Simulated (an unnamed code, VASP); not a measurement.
## Zn2Pb: VASP beside the unnamed code

```
Zn Pb
1.0
     3.37222    0.00000    0.00000
    -1.68611    2.92042    0.00000
     0.00000    0.00000   13.52235
Zn Pb
4 2
Direct
  0.00000 0.00000 0.70372
  0.00000 0.00000 0.29628
  0.33333 0.66667 0.43035
  0.66667 0.33333 0.56965
  0.33333 0.66667 0.88568
  0.66667 0.33333 0.11432
```

Alike in both runs: functional PBE; k mesh 12 × 12 × 4; occupations gaussian, width 0.1 eV; no spin polarisation.

The unnamed code relaxed the structure, and its values are those at the end. VASP's run is a single point on that final structure, the one shown.

|  | VASP | unnamed code |
| --- | --- | --- |
| version | VASP 6.6.1 | unnamed code |
| potentials or method | VASP PAW PBE potentials, release 64 (Zn, Pb_d) | scalar-relativistic, plane waves, PAW |
| plane-wave cutoff (eV) | 520 | 420 |
| valence electrons in the cell | 76 | 76 |

```csv
,VASP,unnamed code,unnamed code less VASP
gap on the k mesh at the Fermi level (eV),none,none,-
pressure (GPa),0.1,0.0,-0.09
```

A gap of «none» marks a metal or a gap that the smearing closes.

Spin-orbit coupling is off throughout.

Cost of the runs:

- unnamed code: 9.7 min of wall time on 1 thread of an Arm Neoverse N1, started by `dft run input.yaml --threads 1 --pin off --max-ram 2560MiB --backend cpu --events-out ev --progress --plain --runs-dir out`.

Each run was timed once on a host shared with other jobs, which can slow it. The unnamed code's time covers its whole relaxation, of 8 steps. The unnamed code was a development build.
